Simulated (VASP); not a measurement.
# Si2Ni (Fm-3m) in VASP: notebook

Si2Ni is run at these levels: PBE; tasks: single point.

All numbers are computed with VASP 6.6.1; they aren't measurements. Logs are shortened: lines on timing, memory, paths and dates and some standing lists are left out, and cuts for length are marked.

## 1. The cell of the first run

The structure is cubic, space group Fm-3m (No. 225). Conventional cell: a = 5.406 Å, b = 5.406 Å, c = 5.406 Å, α = 90.00°, β = 90.00°, γ = 90.00°. Within 3.1 Å of Si (site symmetry -43m) lie 4 Ni at 2.34 Å and 6 Si at 2.70 Å. Ni (site symmetry m-3m) has 8 Si at 2.34 Å within 3.1 Å.

## 2. Single point, PBE, collinear spin, ferromagnetic start

INCAR

```
SYSTEM = Si2Ni
ALGO = Normal ; EDIFF = 1E-6
ENCUT = 600 ; GGA = PE
GGA_COMPAT = .False. ; ISIF = 2
ISMEAR = 1 ; ISPIN = 2
LASPH = .True. ; LCHARG = .False.
LMAXMIX = 4 ; LORBIT = 11
LREAL = .False. ; LWAVE = .False.
MAGMOM = 0 0 1.5 ; NBANDS = 20
NELM = 200 ; PREC = Accurate
SIGMA = 0.05
```

KPOINTS

```
k-points
0
Gamma
  7 7 7
  0 0 0
```

POSCAR

```
Si2Ni
1.0
    0.0000000000      2.7030000000      2.7030000000
    2.7030000000      0.0000000000      2.7030000000
    2.7030000000      2.7030000000      0.0000000000
Si Ni
2 1
Direct
    0.2500000000      0.2500000000      0.2500000000
    0.7500000000      0.7500000000      0.7500000000
    0.0000000000      0.0000000000      0.0000000000
```

Potentials or basis: VASP PAW PBE potentials, release 64 (Si, Ni).

The run is started by

```console
cat potpaw_PBE.64/Si/POTCAR potpaw_PBE.64/Ni/POTCAR > POTCAR
mpirun -np 1 vasp_std > vasp.out
```

OUTCAR:

```text
SYSTEM = Si2Ni
   EDIFF = 1E-6
   ENCUT = 600
   GGA = PE
   ISIF = 2
   ISMEAR = 1
   ISPIN = 2
   LASPH = .True.
   LORBIT = 11
   LREAL = .False.
   NELM = 200
   PREC = Accurate

 ion  position               nearest neighbor table
   1  0.250  0.250  0.250-   3 2.34   3 2.34   3 2.34   3 2.34   2 2.70   2 2.70   2 2.70   2 2.70
                             2 2.70   2 2.70
   2  0.750  0.750  0.750-   3 2.34   3 2.34   3 2.34   3 2.34   1 2.70   1 2.70   1 2.70   1 2.70
                             1 2.70   1 2.70
   3  0.000  0.000  0.000-   2 2.34   1 2.34   2 2.34   1 2.34   2 2.34   2 2.34   1 2.34   1 2.34

  LATTYP: Found a face centered cubic cell.
 ALAT       =     5.4060000000

  Lattice vectors:

 A1 = (   0.0000000000,   2.7030000000,   2.7030000000)
 A2 = (   2.7030000000,   0.0000000000,   2.7030000000)
 A3 = (   2.7030000000,   2.7030000000,   0.0000000000)

Analysis of symmetry for initial positions (statically):
=====================================================================
 Subroutine PRICEL returns:
 Original cell was already a primitive cell.

 Routine SETGRP: Setting up the symmetry group for a
 face centered cubic supercell.

 Subroutine GETGRP returns: Found 48 space group operations
 (whereof 48 operations were pure point group operations)
 out of a pool of 48 trial point group operations.

The static configuration has the point symmetry O_h .

Analysis of symmetry for dynamics (positions and initial velocities):
=====================================================================
 Subroutine PRICEL returns:
 Original cell was already a primitive cell.

 Routine SETGRP: Setting up the symmetry group for a
 face centered cubic supercell.

 Subroutine GETGRP returns: Found 48 space group operations
 (whereof 48 operations were pure point group operations)
 out of a pool of 48 trial point group operations.

The dynamic configuration has the point symmetry O_h .

Analysis of structural, dynamic, and magnetic symmetry:
=====================================================================
 Subroutine PRICEL returns:
 Original cell was already a primitive cell.

 Routine SETGRP: Setting up the symmetry group for a
 face centered cubic supercell.

 Subroutine GETGRP returns: Found 48 space group operations
 (whereof 48 operations were pure point group operations)
 out of a pool of 48 trial point group operations.

The overall configuration has the point symmetry O_h .

 Subroutine INISYM returns: Found 48 space group operations
 (whereof 48 operations are pure point group operations),
 and found     1 'primitive' translations

----------------------------------------------------------------------------------------

                                     Primitive cell

  volume of cell :      39.4974

  direct lattice vectors                    reciprocal lattice vectors
     0.000000000  2.703000000  2.703000000    -0.184979652  0.184979652  0.184979652
     2.703000000  0.000000000  2.703000000     0.184979652 -0.184979652  0.184979652
     2.703000000  2.703000000  0.000000000     0.184979652  0.184979652 -0.184979652

  length of vectors
     3.822619259  3.822619259  3.822619259     0.320394156  0.320394156  0.320394156

  position of ions in fractional coordinates (direct lattice)
     0.250000000  0.250000000  0.250000000
     0.750000000  0.750000000  0.750000000
     0.000000000  0.000000000  0.000000000

  ion indices of the primitive-cell ions
   primitive index   ion index
                 1           1
                 2           2
                 3           3

----------------------------------------------------------------------------------------

 KPOINTS: k-points

Automatic generation of k-mesh.
 Grid dimensions read from file:
 generate k-points for:    7    7    7

 Generating k-lattice:

  Cartesian coordinates                     Fractional coordinates (reciprocal lattice)
    -0.026425665  0.026425665  0.026425665     0.142857143  0.000000000  0.000000000
     0.026425665 -0.026425665  0.026425665     0.000000000  0.142857143  0.000000000
     0.026425665  0.026425665 -0.026425665     0.000000000  0.000000000  0.142857143

  Length of vectors
     0.045770594  0.045770594  0.045770594

  Shift w.r.t. Gamma in fractional coordinates (k-lattice)
     0.000000000  0.000000000  0.000000000

 Subroutine IBZKPT returns following result:
 ===========================================

 Found     20 irreducible k-points:

 Following reciprocal coordinates:
            Coordinates               Weight
  0.000000  0.000000  0.000000      1.000000
  0.142857  0.000000  0.000000      8.000000
  0.285714  0.000000  0.000000      8.000000
  0.428571  0.000000  0.000000      8.000000
  0.142857  0.142857  0.000000      6.000000
  0.285714  0.142857  0.000000     24.000000
[... 12 lines left out ...]
 -0.428571  0.428571  0.142857     24.000000
 -0.285714  0.428571  0.142857     24.000000
   k-points           NKPTS =     20   k-points in BZ     NKDIM =     20   number of bands    NBANDS=     20
   number of dos      NEDOS =    301   number of ions     NIONS =      3
   total plane-waves  NPLWV =  32768
   dimension x,y,z NGX =    32 NGY =   32 NGZ =   32
   dimension x,y,z NGXF=    64 NGYF=   64 NGZF=   64
   ions per type =               2   1
   NGX,Y,Z   is equivalent  to a cutoff of  13.92, 13.92, 13.92 a.u.
   NGXF,Y,Z  is equivalent  to a cutoff of  27.83, 27.83, 27.83 a.u.
 SYSTEM =  Si2Ni
   PREC   = accura    normal or accurate (medium, high low for compatibility)
   ISTART =      0    job   : 0-new  1-cont  2-samecut
   ICHARG =      2    charge: 1-file 2-atom 10-const
   ISPIN  =      2    spin polarized calculation?
   LNONCOLLINEAR =      F non collinear calculations
   LSORBIT =      F    spin-orbit coupling
   LASPH  =      T    aspherical Exc in radial PAW
   ENCUT  =  600.0 eV  44.10 Ry    6.64 a.u.   7.63  7.63  7.63*2*pi/ulx,y,z
   NELM   =    200;   NELMIN=  2; NELMDL= -5     # of ELM steps
   EDIFF  = 0.1E-05   stopping-criterion for ELM
   LREAL  =      F    real-space projection
   EDIFFG = 0.1E-04   stopping-criterion for IOM
   NSW    =      0    number of steps for IOM
   IBRION =     -1    ionic relax: 0-MD 1-quasi-New 2-CG
   NFREE  =      0    steps in history (QN), initial steepest desc. (CG)
   ISIF   =      2    stress and relaxation
   ISYM   =      2    0-nonsym 1-usesym 2-fastsym
   POTIM  = 0.5000    time-step for ionic-motion
   TEBEG  =    0.0;   TEEND  =   0.0 temperature during run
   PSTRESS=    0.0 pullay stress
   NELECT =      18.0000    total number of electrons
   NUPDOWN=      -1.0000    fix difference up-down
   EMIN   =  10.00;   EMAX   =-10.00  energy-range for DOS
   EFERMI =   0.00;   METHOD = LEGACY
   ISMEAR =     1;   SIGMA  =   0.05  broadening in eV -4-tet -1-fermi 0-gaus
   EFERMI_NEDOS =   21; number of points for ismear=-14 and -15
   IALGO  =     38    algorithm
   IMIX   =      4    mixing-type and parameters
     AMIX     =   0.40;   BMIX     =  1.00
     AMIX_MAG =   1.60;   BMIX_MAG =  1.00
  volume/ion in A,a.u.               =      13.17        88.85
  Fermi-wavevector in a.u.,A,eV,Ry     =   1.259823  2.380721 21.594550  1.587155
  Thomas-Fermi vector in A             =   2.393364
   LORBIT       =     11    0 simple, 1 ext, 2 COOP (PROOUT), +10 PAW based schemes
   GGA     = PE    functional components
   LHFCALC =     F    Hartree Fock is set to
   AEXX    =    0.0000 exact exchange contribution
   IVDW    =     0    specifies the selected vdW correction
   LEPSILON=     F    determine dielectric tensor
   LRPA    =     F    only Hartree local field effects (RPA)
 spin polarized calculation
 Methfessel and Paxton  Order N= 1 SIGMA  =   0.05
  energy-cutoff  :      600.00
  volume of cell :       39.50
 maximum number of plane-waves:      1363
   NGX = 15   NGY = 15   NGZ = 15

 number of electron      18.0000004 magnetization       0.0022458

 number of electron      18.0000004 magnetization      -0.0000024

 Free energy of the ion-electron system (eV)
  ---------------------------------------------------
  ext. energy  EPLUGINS =         0.00000000
  ---------------------------------------------------
  free energy    TOTEN  =       -17.37360094 eV

  energy without entropy =      -17.37312078  energy(sigma->0) =      -17.37344089

 E-fermi :  10.3925     XC(G=0): -11.5865

 val. band max:       10.3383272804   @ k =  -0.4286   0.4286   0.0000
 cond. band min:      10.4092054565   @ k =   0.4286   0.2857   0.0000
 fundamental gap:      0.0708781760
 Fermi energy:        10.3925170314

 spin component 1

 k-point     1 :       0.0000    0.0000    0.0000
  band No.  band energies     occupation
      1      -3.3990      1.00000
      2       5.2461      1.00000
      3       5.2461      1.00000
      4       5.2461      1.00000
      5       6.9350      1.00000
      6       6.9350      1.00000
[... 12 lines left out ...]
     19      19.6282      0.00000
[... 420 lines left out ...]
      3       3.3620      1.00000
      4       4.4322      1.00000
      5       6.5544      1.00000
      6       6.6264      1.00000
[... 12 lines left out ...]
     19      23.8754      0.00000
     20      27.0157      0.00000
 Fermi energy:        10.3925170314

 spin component 2

 k-point     1 :       0.0000    0.0000    0.0000
  band No.  band energies     occupation
      1      -3.3990      1.00000
      2       5.2461      1.00000
      3       5.2461      1.00000
      4       5.2461      1.00000
      5       6.9351      1.00000
      6       6.9351      1.00000
[... 12 lines left out ...]
     19      19.6282      0.00000
[... 421 lines left out ...]
      4       4.4322      1.00000
      5       6.5544      1.00000
      6       6.6264      1.00000
[... 12 lines left out ...]
     19      23.8754      0.00000
     20      27.0075      0.00000

------------------------ aborting loop because EDIFF is reached ----------------------------------------

  FORCE on cell =-STRESS in cart. coord.  units (eV):
  Direction    XX          YY          ZZ          XY          YZ          ZX
  --------------------------------------------------------------------------------------
  -------------------------------------------------------------------------------------
  Total        0.7186700      0.7186700      0.7186700      0.0000000      0.0000000      0.0000000
  in kB       29.1522431     29.1522431     29.1522431      0.0000000      0.0000000      0.0000000
  external PRESSURE =      29.1522431 kB  Pullay stress =       0.0000000 kB

 VOLUME and BASIS-vectors are now :
 -----------------------------------------------------------------------------
  energy-cutoff  :      600.00
  volume of cell :       39.50
      direct lattice vectors                 reciprocal lattice vectors
     0.000000000  2.703000000  2.703000000    -0.184979652  0.184979652  0.184979652
     2.703000000  0.000000000  2.703000000     0.184979652 -0.184979652  0.184979652
     2.703000000  2.703000000  0.000000000     0.184979652  0.184979652 -0.184979652

 POSITION                                       TOTAL-FORCE (eV/Angst)
 -----------------------------------------------------------------------------------
      1.35150      1.35150      1.35150        -0.000000      0.000000     -0.000000
      4.05450      4.05450      4.05450         0.000000     -0.000000      0.000000
      0.00000      0.00000      0.00000        -0.000000     -0.000000      0.000000
 -----------------------------------------------------------------------------------
    total drift:                                0.000000     -0.000000      0.000000

  FREE ENERGIE OF THE ION-ELECTRON SYSTEM (eV)
  ---------------------------------------------------
  free  energy   TOTEN  =       -17.3736009366 eV

  energy  without entropy=      -17.3731207822  energy(sigma->0) =      -17.37344089

 total charge

# of ion       s       p       d       tot
------------------------------------------
    1        0.739   0.846   0.000   1.585
    2        0.739   0.846   0.000   1.585
    3        0.558   0.803   8.447   9.808
--------------------------------------------------
tot          2.036   2.495   8.447  12.977

 magnetization (x)

# of ion       s       p       d       tot
------------------------------------------
    1       -0.000  -0.000   0.000  -0.000
    2       -0.000  -0.000   0.000  -0.000
    3       -0.000   0.000  -0.000  -0.000
--------------------------------------------------
tot         -0.000  -0.000  -0.000  -0.000
```

Wall time 31 s (1 thread of Intel Xeon 8481C, shared host); peak memory 0.21 GiB.

What came out:

| Property | Result |
| --- | --- |
| Free energy | -17.3736 eV |
| Pressure | 2.9 GPa |
| Band gap on the k mesh | zero (filled and empty bands overlap) |
| Net moment | 0.00 μB per cell |
| Valence electrons inside the program's atomic spheres | Si 1.58; Ni 9.81 |

Caveat: the moments typed at the start vanished in this run.

## 3. Single point, PBE, collinear spin, ferromagnetic start

This run uses another cell than the first one, of 13.82 Å³/atom.

INCAR

```
SYSTEM = Si2Ni
PREC = Accurate ; ENCUT = 600
EDIFF = 1E-6 ; ISMEAR = 1
SIGMA = 0.05 ; LREAL = .False.
LASPH = .True. ; NELM = 200
ALGO = Normal ; ISIF = 2
LWAVE = .False. ; LCHARG = .False.
ISPIN = 2 ; MAGMOM = 0 0 1.5
LORBIT = 11 ; LMAXMIX = 4
GGA = PE ; NBANDS = 20
GGA_COMPAT = .False.
```

KPOINTS

```
Automatic mesh
0
Gamma
  7 7 7
  0 0 0
```

POSCAR

```
Si2Ni
1.0
    0.0000000000      2.7473193525      2.7473193525
    2.7473193525      0.0000000000      2.7473193525
    2.7473193525      2.7473193525      0.0000000000
Si Ni
2 1
Direct
    0.2500000000      0.2500000000      0.2500000000
    0.7500000000      0.7500000000      0.7500000000
    0.0000000000      0.0000000000      0.0000000000
```

Potentials or basis: VASP PAW PBE potentials, release 64 (Si, Ni).

The run is started by

```console
cat potpaw_PBE.64/Si/POTCAR potpaw_PBE.64/Ni/POTCAR > POTCAR
mpirun -np 1 vasp_std > vasp.out
```

Wall time 30 s (1 thread of Intel Xeon 8481C, shared host); peak memory 0.21 GiB.

Results (log left out):

```
Free energy                                           : -17.3638 eV
Pressure                                              : -4.3 GPa
Band gap on the k mesh                                : zero (filled and empty bands overlap)
Net moment                                            : 0.00 μB per cell
Valence electrons inside the program's atomic spheres : Si 1.56; Ni 9.69
```

Levels at points of the mesh, in eV from the Fermi level:
Spin up:
```tsv
k point	band 5	band 6	band 7	band 8	band 9	band 10	band 11	band 12	band 13	band 14
(0.00, 0.00, 0.00)	-3.13	-3.13	-0.54	1.76	1.76	1.76	2.50	2.50	2.50	4.76
```
Spin down:
| k point | band 7 | band 8 | band 9 | band 10 | band 11 | band 12 |
| --- | --- | --- | --- | --- | --- | --- |
| (0.00, 0.00, 0.00) | -0.54 | 1.76 | 1.76 | 1.76 | 2.50 | 2.50 |

Caveat: the cell stands under tension; the moments typed at the start vanished in this run.

## 4. Single point, PBE, collinear spin, ferromagnetic start

This run uses another cell than the first one, of 13.49 Å³/atom.

INCAR

```
SYSTEM = Si2Ni
ALGO     = Normal         ! electronic algorithm
EDIFF    = 1E-6           ! SCF threshold, eV
ENCUT    = 600            ! plane-wave cutoff, eV
GGA      = PE             ! functional
GGA_COMPAT= .FALSE.      
ISIF     = 2              ! what is computed and relaxed
ISMEAR   = 1              ! smearing method
ISPIN    = 2              ! spin polarisation
LASPH    = .TRUE.         ! aspherical terms in the spheres
LCHARG   = .TRUE.         ! write CHGCAR
LELF     = .TRUE.         ! ELF
LMAXMIX  = 4              ! l up to which the mixer works
LORBIT   = 11             ! projections on sites
LREAL    = .FALSE.        ! projectors in reciprocal space
LVHAR    = .TRUE.       
LWAVE    = .FALSE.        ! write WAVECAR
MAGMOM   = 0 0 1.5        ! initial moments
NBANDS   = 20             ! bands
NELM     = 200            ! most SCF steps
PREC     = Accurate       ! precision mode
SIGMA    = 0.05           ! smearing width, eV
```

KPOINTS

```
k-points
0
G
  7 7 7
  0 0 0
```

POSCAR

```
Si2Ni
1.0
    0.0000000000      2.7253398561      2.7253398561
    2.7253398561      0.0000000000      2.7253398561
    2.7253398561      2.7253398561      0.0000000000
Si Ni
2 1
Direct
    0.2500000000      0.2500000000      0.2500000000
    0.7500000000      0.7500000000      0.7500000000
    0.0000000000      0.0000000000      0.0000000000
```

The run is started by

```console
cat potpaw_PBE.64/Si/POTCAR potpaw_PBE.64/Ni/POTCAR > POTCAR
mpirun -np 1 vasp_std > vasp.out
```

Run time: 45 s. Hardware: 1 thread of Intel Xeon (Emerald Rapids), shared host; peak memory 0.21 GiB.

Results (log left out):

* Free energy: -17.3798 eV
* Pressure: -1.0 GPa
* Band gap on the k mesh: zero (filled and empty bands overlap)
* Net moment: 0.00 μB per cell
* Valence electrons inside the program's atomic spheres: Si 1.57; Ni 9.75

Levels at points of the mesh, in eV from the Fermi level:
Spin up:
| k point | band 7 | band 8 | band 9 | band 10 | band 11 | band 12 |
| --- | --- | --- | --- | --- | --- | --- |
| (0.00, 0.00, 0.00) | -0.39 | 1.76 | 1.76 | 1.76 | 2.42 | 2.42 |
Spin down:
| k point | band 6 | band 7 | band 8 | band 9 | band 10 | band 11 | band 12 | band 13 |
| --- | --- | --- | --- | --- | --- | --- | --- | --- |
| (0.00, 0.00, 0.00) | -3.29 | -0.39 | 1.76 | 1.76 | 1.76 | 2.42 | 2.42 | 2.42 |

Caveat: the moments typed at the start vanished in this run.

The gap in the log of VASP goes by the Fermi energy; the results here count the filled bands.